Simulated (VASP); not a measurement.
A run of VASP 6.6.1 is set up as follows.

Contents of INCAR:

```
SYSTEM = AlH3
PREC     = Accurate       ! precision mode
ENCUT    = 600            ! plane-wave cutoff, eV
EDIFF    = 1E-6           ! SCF threshold, eV
ISMEAR   = 0              ! smearing method
SIGMA    = 0.1            ! smearing width, eV
LREAL    = .False.        ! projectors in reciprocal space
LASPH    = .True.         ! aspherical terms in the spheres
NELM     = 80             ! most SCF steps
ALGO     = Normal         ! electronic algorithm
ISIF     = 3              ! what is computed and relaxed
LWAVE    = .False.        ! write WAVECAR
LCHARG   = .False.        ! write CHGCAR
GGA      = PE             ! functional
IBRION   = 2              ! ionic algorithm
NSW      = 90             ! ionic steps
EDIFFG   = -0.04          ! ionic threshold
```

KPOINTS

```
Automatic mesh
0
Gamma
  6 6 6
  0 0 0
```

File POSCAR:

```
AlH3
1.0
    3.5508134157      0.0000000000      0.0000000000
    0.0000000000      3.5508134157      0.0000000000
    0.0000000000      0.0000000000      3.5508134157
Al H
1 3
Direct
    0.0000000000      0.0000000000      0.0000000000
    0.0000000000      0.5000000000      0.5000000000
    0.5000000000      0.0000000000      0.5000000000
    0.5000000000      0.5000000000      0.0000000000
```

Potentials or basis: VASP PAW PBE potentials, release 64 (Al, H).

Launch:

```sh
$ cat potpaw_PBE.64/Al/POTCAR potpaw_PBE.64/H/POTCAR > POTCAR
$ mpirun -np 1 vasp_std > vasp.out
```

Question: Predict the space group after relaxing (to 0.05 Å).

Answer: Pm-3m (No. 221).

Question: Estimate the relaxed volume.

Answer: 5.96 Å³/atom.

Step by step:
| step | energy change (eV) | largest force (eV/Å) | pressure (GPa) | volume (Å³) |
| --- | --- | --- | --- | --- |
| 1 | 0.0000 | 0.0000 | -18.31 | 44.77 |
| 2 | -0.9326 | 0.0000 | -19.67 | 36.98 |
| 3 | -1.6724 | 0.0000 | 33.66 | 19.13 |
| 4 | -2.0038 | 0.0000 | -9.18 | 26.54 |
| 5 | -2.0835 | 0.0000 | -2.01 | 24.34 |
| 6 | -2.0867 | 0.0000 | 0.00 | 23.85 |

Caveat: the volume moved by over 15 % at a fixed basis, so the end points are rough.

The PBE cell relaxation behind this (4 atoms in its input) took 22 s of wall time on one MPI rank of Intel Xeon Platinum 8259CL (Skylake/Cascade Lake). The host was shared, so the time is rough.
